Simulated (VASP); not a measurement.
# NdBi2S3 (I4mm) in VASP: notebook

Runs on NdBi2S3. Level: PBE. Tasks: single point.

All numbers are computed with VASP 6.6.1; they aren't measurements. Logs are shortened: lines on timing, memory, paths and dates and some standing lists are left out, and cuts for length are marked.

## Step 1: The cell of the first run

It takes space group I4mm (No. 107, tetragonal). Conventional cell: a = 5.616 Å, b = 5.616 Å, c = 11.563 Å, α = 90.00°, β = 90.00°, γ = 90.00°. Nd (site symmetry 4mm) has 5 S at 2.82 to 2.85 Å and 4 Bi at 3.62 Å within 3.7 Å. Bi (site symmetry 2mm) has 4 S at 2.58 to 3.20 Å within 3.4 Å. Within 3.4 Å of S (site symmetry 2mm) lie 2 Bi at 2.58 to 3.20 Å and 2 Nd at 2.82 Å. S (site symmetry 4mm) has 1 Nd at 2.85 Å and 4 Bi at 2.88 Å and 4 S at 3.80 Å within 3.8 Å.

The cell was built from a structure type or drawn by symmetry, and may not be a known phase.

## Step 2: Single point, PBE

Input file INCAR:

```
SYSTEM = NdBi2S3
PREC = Accurate
ENCUT = 500
EDIFF = 1E-6
ISMEAR = 0
SIGMA = 0.2
LREAL = .FALSE.
LASPH = .TRUE.
NELM = 200
ALGO = Normal
ISIF = 2
LWAVE = .FALSE.
LCHARG = .TRUE.
GGA = PE
LELF = .TRUE.
LVHAR = .TRUE.
NBANDS = 38
GGA_COMPAT = .FALSE.
LMAXMIX = 6
```

Input file KPOINTS:

```
regular mesh
0
G
  4 4 4
  0 0 0
```

Input file POSCAR:

```
NdBi2S3
1.0
   -2.8077672954      2.8077672954      5.7814449988
    2.8077672954     -2.8077672954      5.7814449988
    2.8077672954      2.8077672954     -5.7814449988
Nd Bi S
1 2 3
Direct
    0.1521509734      0.1521509734      0.0000000000
    0.8500645400      0.3500645400      0.5000000000
    0.3500645400      0.8500645400      0.5000000000
    0.6267781932      0.1267781932      0.5000000000
    0.1267781932      0.6267781932      0.5000000000
    0.9054388003      0.9054388003      0.0000000000
```

Potentials or basis: VASP PAW PBE potentials, release 64 (Nd_3, Bi_d, S), 4f in core.

Started as:

```sh
$ cat potpaw_PBE.64/Nd_3/POTCAR potpaw_PBE.64/Bi_d/POTCAR potpaw_PBE.64/S/POTCAR > POTCAR
$ mpirun -np 1 vasp_std > vasp.out
```

OUTCAR:

```text
SYSTEM = NdBi2S3
   PREC = Accurate
   ENCUT = 500
   EDIFF = 1E-6
   ISMEAR = 0
   LREAL = .FALSE.
   LASPH = .TRUE.
   NELM = 200
   ISIF = 2
   GGA = PE

 ion  position               nearest neighbor table
   1  0.152  0.152  0.000-   4 2.82   5 2.82   5 2.82   4 2.82   6 2.85   2 3.62   3 3.62   3 3.62
                             2 3.62
   2  0.850  0.350  0.500-   4 2.58   6 2.88   6 2.88   5 3.20   1 3.62   1 3.62
   3  0.350  0.850  0.500-   5 2.58   6 2.88   6 2.88   4 3.20   1 3.62   1 3.62
   4  0.627  0.127  0.500-   2 2.58   1 2.82   1 2.82   3 3.20
   5  0.127  0.627  0.500-   3 2.58   1 2.82   1 2.82   2 3.20
   6  0.905  0.905  0.000-   1 2.85   2 2.88   3 2.88   2 2.88   3 2.88

  LATTYP: Found a body centered tetragonal cell.
 ALAT       =     5.6155345908
 C/A-ratio  =     2.0590898000

  Lattice vectors:

 A1 = (  -2.8077672954,   2.8077672954,   5.7814449988)
 A2 = (   2.8077672954,  -2.8077672954,   5.7814449988)
 A3 = (   2.8077672954,   2.8077672954,  -5.7814449988)

Analysis of symmetry for initial positions (statically):
=====================================================================
 Subroutine PRICEL returns:
 Original cell was already a primitive cell.

 Routine SETGRP: Setting up the symmetry group for a
 body centered tetragonal supercell.

 Subroutine GETGRP returns: Found  8 space group operations
 (whereof  8 operations were pure point group operations)
 out of a pool of 16 trial point group operations.

The static configuration has the point symmetry C_4v.

Analysis of symmetry for dynamics (positions and initial velocities):
=====================================================================
 Subroutine PRICEL returns:
 Original cell was already a primitive cell.

 Routine SETGRP: Setting up the symmetry group for a
 body centered tetragonal supercell.

 Subroutine GETGRP returns: Found  8 space group operations
 (whereof  8 operations were pure point group operations)
 out of a pool of 16 trial point group operations.

The dynamic configuration has the point symmetry C_4v.

 Subroutine INISYM returns: Found  8 space group operations
 (whereof  8 operations are pure point group operations),
 and found     1 'primitive' translations

----------------------------------------------------------------------------------------

                                     Primitive cell

  volume of cell :     182.3134

  direct lattice vectors                    reciprocal lattice vectors
    -2.807767295  2.807767295  5.781444999     0.000000000  0.178077436  0.086483569
     2.807767295 -2.807767295  5.781444999     0.178077436  0.000000000  0.086483569
     2.807767295  2.807767295 -5.781444999     0.178077436  0.178077436  0.000000000

  length of vectors
     7.013716607  7.013716607  7.013716607     0.197967121  0.197967121  0.251839525

  position of ions in fractional coordinates (direct lattice)
     0.152150973  0.152150973  0.000000000
     0.850064540  0.350064540  0.500000000
     0.350064540  0.850064540  0.500000000
     0.626778193  0.126778193  0.500000000
     0.126778193  0.626778193  0.500000000
     0.905438800  0.905438800  0.000000000

  ion indices of the primitive-cell ions
   primitive index   ion index
                 1           1
                 2           2
                 3           3
                 4           4
                 5           5
                 6           6

----------------------------------------------------------------------------------------

 KPOINTS: regular mesh

Automatic generation of k-mesh.
 Grid dimensions read from file:
 generate k-points for:    4    4    4

 Generating k-lattice:

  Cartesian coordinates                     Fractional coordinates (reciprocal lattice)
     0.000000000  0.044519359  0.021620892     0.250000000  0.000000000  0.000000000
     0.044519359  0.000000000  0.021620892     0.000000000  0.250000000  0.000000000
     0.044519359  0.044519359  0.000000000     0.000000000  0.000000000  0.250000000

  Length of vectors
     0.049491780  0.049491780  0.062959881

  Shift w.r.t. Gamma in fractional coordinates (k-lattice)
     0.000000000  0.000000000  0.000000000

 Subroutine IBZKPT returns following result:
 ===========================================

 Found     13 irreducible k-points:

 Following reciprocal coordinates:
            Coordinates               Weight
  0.000000  0.000000  0.000000      1.000000
  0.250000  0.000000  0.000000      8.000000
  0.500000  0.000000  0.000000      4.000000
  0.250000  0.250000  0.000000      8.000000
  0.500000  0.250000  0.000000     16.000000
 -0.250000  0.250000  0.000000      4.000000
  0.500000  0.500000  0.000000      2.000000
  0.250000  0.250000  0.250000      2.000000
 -0.250000  0.250000  0.250000      4.000000
  0.500000  0.500000  0.250000      4.000000
 -0.250000  0.500000  0.250000      8.000000
 -0.250000 -0.250000  0.250000      2.000000
  0.500000  0.500000  0.500000      1.000000
   k-points           NKPTS =     13   k-points in BZ     NKDIM =     13   number of bands    NBANDS=     38
   number of dos      NEDOS =    301   number of ions     NIONS =      6
   total plane-waves  NPLWV = 157464
   dimension x,y,z NGX =    54 NGY =   54 NGZ =   54
   dimension x,y,z NGXF=   108 NGYF=  108 NGZF=  108
   ions per type =               1   2   3
   NGX,Y,Z   is equivalent  to a cutoff of  12.80, 12.80, 12.80 a.u.
   NGXF,Y,Z  is equivalent  to a cutoff of  25.60, 25.60, 25.60 a.u.
 SYSTEM =  NdBi2S3
   PREC   = accura    normal or accurate (medium, high low for compatibility)
   ISTART =      0    job   : 0-new  1-cont  2-samecut
   ICHARG =      2    charge: 1-file 2-atom 10-const
   ISPIN  =      1    spin polarized calculation?
   LNONCOLLINEAR =      F non collinear calculations
   LSORBIT =      F    spin-orbit coupling
   LASPH  =      T    aspherical Exc in radial PAW
   ENCUT  =  500.0 eV  36.75 Ry    6.06 a.u.  12.79 12.79 12.79*2*pi/ulx,y,z
   NELM   =    200;   NELMIN=  2; NELMDL= -5     # of ELM steps
   EDIFF  = 0.1E-05   stopping-criterion for ELM
   LREAL  =      F    real-space projection
   EDIFFG = 0.1E-04   stopping-criterion for IOM
   NSW    =      0    number of steps for IOM
   IBRION =     -1    ionic relax: 0-MD 1-quasi-New 2-CG
   NFREE  =      0    steps in history (QN), initial steepest desc. (CG)
   ISIF   =      2    stress and relaxation
   ISYM   =      2    0-nonsym 1-usesym 2-fastsym
   POTIM  = 0.5000    time-step for ionic-motion
   TEBEG  =    0.0;   TEEND  =   0.0 temperature during run
   PSTRESS=    0.0 pullay stress
   NELECT =      59.0000    total number of electrons
   NUPDOWN=      -1.0000    fix difference up-down
   EMIN   =  10.00;   EMAX   =-10.00  energy-range for DOS
   EFERMI =   0.00;   METHOD = LEGACY
   ISMEAR =     0;   SIGMA  =   0.20  broadening in eV -4-tet -1-fermi 0-gaus
   EFERMI_NEDOS =   21; number of points for ismear=-14 and -15
   IALGO  =     38    algorithm
   IMIX   =      4    mixing-type and parameters
     AMIX     =   0.40;   BMIX     =  1.00
     AMIX_MAG =   1.60;   BMIX_MAG =  1.00
  volume/ion in A,a.u.               =      30.39       205.05
  Fermi-wavevector in a.u.,A,eV,Ry     =   1.123965  2.123985 17.188191  1.263296
  Thomas-Fermi vector in A             =   2.260634
   LORBIT       =      0    0 simple, 1 ext, 2 COOP (PROOUT), +10 PAW based schemes
   GGA     = PE    functional components
   LHFCALC =     F    Hartree Fock is set to
   AEXX    =    0.0000 exact exchange contribution
   IVDW    =     0    specifies the selected vdW correction
   LEPSILON=     F    determine dielectric tensor
   LRPA    =     F    only Hartree local field effects (RPA)
 non-spin polarized calculation
 Gauss-broadening in eV      SIGMA  =   0.20
  energy-cutoff  :      500.00
  volume of cell :      182.31
 maximum number of plane-waves:      4654
 NGX is ok and might be reduce to    54
   NGX = 25   NGY = 25   NGZ = 25

 number of electron      59.0000000 magnetization

 Free energy of the ion-electron system (eV)
  ---------------------------------------------------
  ext. energy  EPLUGINS =         0.00000000
  ---------------------------------------------------
  free energy    TOTEN  =       -29.57236045 eV

  energy without entropy =      -29.55122992  energy(sigma->0) =      -29.56179519

 E-fermi :   4.2599     XC(G=0):  -8.9202

 val. band max:        3.8673385928   @ k =   0.0000   0.0000   0.0000
 cond. band min:       4.2823885305   @ k =   0.5000   0.5000   0.2500
 fundamental gap:      0.4150499377
 Fermi energy:         4.2599190915

 k-point     1 :       0.0000    0.0000    0.0000
  band No.  band energies     occupation
      1     -33.7419      2.00000
      2     -19.0894      2.00000
      3     -19.0531      2.00000
      4     -19.0328      2.00000
      5     -19.0328      2.00000
      6     -18.9652      2.00000
[... 30 lines left out ...]
     37       8.1186      0.00000
     38       8.1398      0.00000

 k-point     2 :       0.2500    0.0000    0.0000
  band No.  band energies     occupation
      1     -33.7417      2.00000
      2     -19.0835      2.00000
      3     -19.0577      2.00000
      4     -19.0329      2.00000
      5     -19.0326      2.00000
      6     -18.9568      2.00000
[... 30 lines left out ...]
     37       7.8890      0.00000
     38       7.9962      0.00000

 k-point     3 :       0.5000    0.0000    0.0000
  band No.  band energies     occupation
      1     -33.7415      2.00000
      2     -19.0721      2.00000
      3     -19.0678      2.00000
      4     -19.0330      2.00000
      5     -19.0325      2.00000
      6     -18.9362      2.00000
[... 30 lines left out ...]
     37       7.8289      0.00000
[... 330 lines left out ...]
 k-point    12 :      -0.2500   -0.2500    0.2500
  band No.  band energies     occupation
      1     -33.7419      2.00000
      2     -19.0882      2.00000
      3     -19.0543      2.00000
      4     -19.0327      2.00000
      5     -19.0327      2.00000
      6     -18.9652      2.00000
[... 30 lines left out ...]
     37       7.7980      0.00000
     38       8.1422      0.00000

 k-point    13 :       0.5000    0.5000    0.5000
  band No.  band energies     occupation
      1     -33.7419      2.00000
      2     -19.0870      2.00000
      3     -19.0556      2.00000
      4     -19.0326      2.00000
      5     -19.0326      2.00000
      6     -18.9652      2.00000
[... 30 lines left out ...]
     37       8.2701      0.00000
     38       8.5421      0.00000

------------------------ aborting loop because EDIFF is reached ----------------------------------------

  FORCE on cell =-STRESS in cart. coord.  units (eV):
  Direction    XX          YY          ZZ          XY          YZ          ZX
  --------------------------------------------------------------------------------------
  -------------------------------------------------------------------------------------
  Total       -0.0132166     -0.0132166      0.3013301      0.0000000      0.0000000      0.0000000
  in kB       -0.1161478     -0.1161478      2.6481007      0.0000000      0.0000000      0.0000000
  external PRESSURE =       0.8052684 kB  Pullay stress =       0.0000000 kB

 VOLUME and BASIS-vectors are now :
 -----------------------------------------------------------------------------
  energy-cutoff  :      500.00
  volume of cell :      182.31
      direct lattice vectors                 reciprocal lattice vectors
    -2.807767295  2.807767295  5.781444999     0.000000000  0.178077436  0.086483569
     2.807767295 -2.807767295  5.781444999     0.178077436  0.000000000  0.086483569
     2.807767295  2.807767295 -5.781444999     0.178077436  0.178077436  0.000000000

 POSITION                                       TOTAL-FORCE (eV/Angst)
 -----------------------------------------------------------------------------------
      0.00000      0.00000      1.75930         0.000000      0.000000     -0.007316
     -0.00000      2.80777      4.04776         0.000000      0.000000      0.008974
      2.80777     -0.00000      4.04776        -0.000000     -0.000000      0.008974
      0.00000      2.80777      1.46592        -0.000000      0.000000      0.010187
      2.80777      0.00000      1.46592         0.000000     -0.000000      0.010187
      0.00000      0.00000     10.46949        -0.000000     -0.000000     -0.031008
 -----------------------------------------------------------------------------------
    total drift:                               -0.000002     -0.000002      0.001654

  FREE ENERGIE OF THE ION-ELECTRON SYSTEM (eV)
  ---------------------------------------------------
  free  energy   TOTEN  =       -29.5723604525 eV

  energy  without entropy=      -29.5512299236  energy(sigma->0) =      -29.56179519
```

Run time: 2.5 min. Hardware: 1 thread of Intel Xeon Platinum 8488C (Sapphire Rapids), shared host; peak memory 0.43 GiB.

What came out:

```
Free energy            : -29.5724 eV
Pressure               : 0.1 GPa
Largest force          : 0.031 eV/Å
Band gap on the k mesh : zero (an odd number of electrons rules out a gap without spin polarisation)
```

Forces on the atoms (eV/Å):
```
Nd   0.000  0.000 -0.007
Bi   0.000  0.000  0.009
Bi   0.000  0.000  0.009
S    0.000  0.000  0.010
S    0.000  0.000  0.010
S    0.000  0.000 -0.031
```

Caveat: spin-orbit coupling is left out, which moves the levels of the heavy elements; the 4f electrons are frozen in the core, so they carry no moment and show no levels; the run has no spin polarisation. With open d or f shells a metallic result of PBE can be an artefact of self-interaction; +U or a hybrid may open a gap.

[end of part 1 of 2]
